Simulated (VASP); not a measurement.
# Ba in VASP: a series of runs, part 2 of 2

VASP 6.6.1. Earlier steps stand in the parts before.

### 5 Single point, PBE

This run uses another cell than the first one.

File INCAR:

```
SYSTEM = Ba
ALGO = Normal
DIPOL = 0.5 0.5 0.500
EDIFF = 1E-6
ENCUT = 520
GGA = PE
IDIPOL = 3
ISIF = 2
ISMEAR = -1
LASPH = .TRUE.
LCHARG = .TRUE.
LDIPOL = .TRUE.
LELF = .TRUE.
LREAL = .FALSE.
LVACPOTAV = .TRUE.
LVHAR = .TRUE.
LWAVE = .FALSE.
NBANDS = 28
NELM = 60
PREC = Accurate
SIGMA = 0.05
```

File KPOINTS:

```
k-points
0
G
  9 9 1
  0 0 0
```

File POSCAR:

```
Ba
1.0
    4.3517731883      0.0000000000      0.0000000000
   -1.4505910628      4.1028911088      0.0000000000
    0.0000000000      0.0000000000     30.6596000000
Ba
4
Direct
    0.2500000000      0.2500000000      0.3286839584
    0.7500000000      0.7500000000      0.4417403387
    0.2500000000      0.2500000000      0.5582597612
    0.7500000000      0.7500000000      0.6713159410
```

Potentials or basis: VASP PAW PBE potentials, release 64 (Ba_sv).

Command:

```
$ cat potpaw_PBE.64/Ba_sv/POTCAR > POTCAR
$ mpirun -np 1 vasp_std > vasp.out
```

OUTCAR:

```text
SYSTEM = Ba
   EDIFF = 1E-6
   ENCUT = 520
   GGA = PE
   ISIF = 2
   ISMEAR = -1
   LASPH = .TRUE.
   LREAL = .FALSE.
   NELM = 60
   PREC = Accurate

 ion  position               nearest neighbor table
   1  0.250  0.250  0.329-   2 4.28   2 4.28
   2  0.750  0.750  0.442-   1 4.28   1 4.28   3 4.37   3 4.37
   3  0.250  0.250  0.558-   4 4.28   4 4.28   2 4.37   2 4.37
   4  0.750  0.750  0.671-   3 4.28   3 4.28

  LATTYP: Found a base centered orthorhombic cell.
 ALAT       =     5.0249948434
 B/A-ratio  =     1.4142135624
[... 946 lines left out ...]
  -------------------------------------------------------------------------------------
  Total        0.0813092     -0.0765167      0.0841204     -0.2231995     -0.0000000      0.0000000
  in kB        0.2379728     -0.2239465      0.2462006     -0.6532525     -0.0000000      0.0000000
  external PRESSURE =       0.0867423 kB  Pullay stress =       0.0000000 kB

 VOLUME and BASIS-vectors are now :
 -----------------------------------------------------------------------------
  energy-cutoff  :      520.00
  volume of cell :      547.42
      direct lattice vectors                 reciprocal lattice vectors
     4.351773188  0.000000000  0.000000000     0.229791388  0.081243524  0.000000000
    -1.450591063  4.102891109  0.000000000     0.000000000  0.243730573  0.000000000
     0.000000000  0.000000000 30.659600000     0.000000000  0.000000000  0.032616212

 POSITION                                       TOTAL-FORCE (eV/Angst)
 -----------------------------------------------------------------------------------
      0.72530      1.02572     10.07732         0.000000     -0.000000     -0.009633
      2.17589      3.07717     13.54358         0.000000     -0.000000      0.004167
      0.72530      1.02572     17.11602         0.000000      0.000000     -0.004167
      2.17589      3.07717     20.58228        -0.000000      0.000000      0.009633
 -----------------------------------------------------------------------------------
    total drift:                                0.000000     -0.000000      0.000001

  FREE ENERGIE OF THE ION-ELECTRON SYSTEM (eV)
  ---------------------------------------------------
  free  energy   TOTEN  =        -6.9594701289 eV

  energy  without entropy=       -6.9190002044  energy(sigma->0) =       -6.93923517

 vacuum level on the upper side and lower side of the slab         1.957         1.957
```

Wall time 5.6 min (1 thread of AMD EPYC 9R45 (Zen 5), shared host); peak memory 0.67 GiB.

Results:

* Free energy: -6.9595 eV
* Largest force: 0.010 eV/Å
* Band gap on the k mesh: zero (bands 20 and 21 overlap by 0.54 eV)

Forces on the atoms (eV/Å):
```
Ba   0.000  0.000 -0.010
Ba   0.000  0.000  0.004
Ba   0.000  0.000 -0.004
Ba   0.000  0.000  0.010
```

Levels at points of the mesh, in eV from the Fermi level:
| k point | band 16 | band 17 | band 18 | band 19 | band 20 | band 21 | band 22 | band 23 | band 24 | band 25 |
| --- | --- | --- | --- | --- | --- | --- | --- | --- | --- | --- |
| (0.00, 0.00, 0.00) | -13.80 | -2.60 | -2.17 | -1.54 | -1.04 | 0.42 | 0.44 | 0.69 | 0.82 | 1.10 |

Caveat: spin-orbit coupling is left out, which moves the levels of the heavy elements.

### 6 Single point, PBE

This run uses another cell than the first one.

File INCAR:

```
SYSTEM = Ba
PREC     = Accurate       ! precision mode
ENCUT    = 520            ! plane-wave cutoff, eV
EDIFF    = 1E-7           ! SCF threshold, eV
ISMEAR   = -1             ! smearing method
SIGMA    = 0.05           ! smearing width, eV
LREAL    = .FALSE.        ! projectors in reciprocal space
LASPH    = .TRUE.         ! aspherical terms in the spheres
NELM     = 60             ! most SCF steps
ALGO     = Normal         ! electronic algorithm
ISIF     = 2              ! what is computed and relaxed
LWAVE    = .FALSE.        ! write WAVECAR
LCHARG   = .FALSE.        ! write CHGCAR
GGA      = PE             ! functional
NBANDS   = 28             ! bands
```

File KPOINTS:

```
Automatic mesh
0
G
  9 9 1
  0 0 0
```

POSCAR is that of step 5.

Potentials or basis: VASP PAW PBE potentials, release 64 (Ba_sv).

Command:

```
$ cat potpaw_PBE.64/Ba_sv/POTCAR > POTCAR
$ mpirun -np 1 vasp_std > vasp.out
```

OUTCAR:

```text
SYSTEM = Ba
   PREC = Accurate
   ENCUT = 520
   EDIFF = 1E-7
   ISMEAR = -1
   LREAL = .FALSE.
   LASPH = .TRUE.
   NELM = 60
   ISIF = 2
   GGA = PE

 ion  position               nearest neighbor table
   1  0.250  0.250  0.329-   2 4.28   2 4.28
   2  0.750  0.750  0.442-   1 4.28   1 4.28   3 4.37   3 4.37
   3  0.250  0.250  0.558-   4 4.28   4 4.28   2 4.37   2 4.37
   4  0.750  0.750  0.671-   3 4.28   3 4.28

  LATTYP: Found a base centered orthorhombic cell.
 ALAT       =     5.0249948434
 B/A-ratio  =     1.4142135624
[... 942 lines left out ...]
  Direction    XX          YY          ZZ          XY          YZ          ZX
  --------------------------------------------------------------------------------------
  -------------------------------------------------------------------------------------
  Total        0.0813463     -0.0764785      0.0841791     -0.2231980     -0.0000000      0.0000000
  in kB        0.2380816     -0.2238346      0.2463725     -0.6532482     -0.0000000      0.0000000
  external PRESSURE =       0.0868731 kB  Pullay stress =       0.0000000 kB

 VOLUME and BASIS-vectors are now :
 -----------------------------------------------------------------------------
  energy-cutoff  :      520.00
  volume of cell :      547.42
      direct lattice vectors                 reciprocal lattice vectors
     4.351773188  0.000000000  0.000000000     0.229791388  0.081243524  0.000000000
    -1.450591063  4.102891109  0.000000000     0.000000000  0.243730573  0.000000000
     0.000000000  0.000000000 30.659600000     0.000000000  0.000000000  0.032616212

 POSITION                                       TOTAL-FORCE (eV/Angst)
 -----------------------------------------------------------------------------------
      0.72530      1.02572     10.07732         0.000000     -0.000000     -0.009723
      2.17589      3.07717     13.54358         0.000000      0.000000      0.004171
      0.72530      1.02572     17.11602         0.000000      0.000000     -0.004171
      2.17589      3.07717     20.58228        -0.000000     -0.000000      0.009723
 -----------------------------------------------------------------------------------
    total drift:                                0.000000     -0.000000     -0.000002

  FREE ENERGIE OF THE ION-ELECTRON SYSTEM (eV)
  ---------------------------------------------------
  free  energy   TOTEN  =        -6.9594704527 eV

  energy  without entropy=       -6.9190006205  energy(sigma->0) =       -6.93923554
```

OSZICAR:

```text
N       E                     dE             d eps       ncg     rms          rms(c)
DAV:   1     0.376918212086E+03    0.37692E+03   -0.14479E+04  1536   0.104E+03
DAV:   2     0.434441898147E+02   -0.33347E+03   -0.32855E+03  2228   0.227E+02
DAV:   3    -0.600288002292E+01   -0.49447E+02   -0.49034E+02  2092   0.879E+01
[... 18 lines left out ...]
DAV:  22    -0.695946711376E+01   -0.25198E-05   -0.56756E-08  1176   0.423E-04    0.136E-04
DAV:  23    -0.695946985644E+01   -0.27427E-05   -0.89531E-08  1108   0.436E-04    0.830E-05
DAV:  24    -0.695947029110E+01   -0.43466E-06   -0.13436E-08  1044   0.286E-04    0.459E-05
DAV:  25    -0.695947044093E+01   -0.14983E-06   -0.43746E-09   944   0.142E-04    0.204E-05
DAV:  26    -0.695947045271E+01   -0.11780E-07    0.81849E-10   868   0.807E-05
   1 F= -.69594705E+01 E0= -.69392355E+01  d E =-.404698E-01
```

Wall time 6.1 min (1 thread of AMD EPYC 9R45 (Zen 5), shared host); peak memory 0.66 GiB.

Results:

```yaml
Free_energy: -6.9595 eV
Largest_force: 0.010 eV/Å
Band_gap_on_the_k_mesh: zero (bands 20 and 21 overlap by 0.54 eV)
```

Forces in eV/Å, atoms in the order of the input:
```
Ba   0.000  0.000 -0.010
Ba   0.000  0.000  0.004
Ba   0.000  0.000 -0.004
Ba   0.000  0.000  0.010
```

Caveat: there is no dipole correction, which matters where the two faces differ; spin-orbit coupling is left out, which moves the levels of the heavy elements.

### 7 Summary

```tsv
cell	smearing	dipole correction	gap on the mesh (eV)	largest force (eV/Å)
a = 4.352, b = 4.352, c = 21.505 Å, angles 90.0, 90.0, 109.5°, 4 atoms	fermi-dirac 0.05 eV	yes	none	0.01
a = 4.352, b = 4.352, c = 21.505 Å, angles 90.0, 90.0, 109.5°, 4 atoms	tetrahedron	yes	none	0.01
a = 4.352, b = 4.352, c = 30.660 Å, angles 90.0, 90.0, 109.5°, 4 atoms	fermi-dirac 0.05 eV	yes	none	0.01
a = 4.352, b = 4.352, c = 30.660 Å, angles 90.0, 90.0, 109.5°, 4 atoms	fermi-dirac 0.05 eV	no	none	0.01
```

Alike in all rows: task single point; level PBE; potentials or basis VASP PAW PBE potentials, release 64 (Ba_sv); no spin polarisation; k mesh 9 × 9 × 1; cutoff (eV) 520.

Caveats: spin-orbit coupling is left out, which moves the levels of the heavy elements; tetrahedron occupations give inexact forces and stress in metals (at least some runs); there is no dipole correction, which matters where the two faces differ (at least some runs).

Total energies depend on the potentials used, so only differences within one code and one set of settings carry meaning.
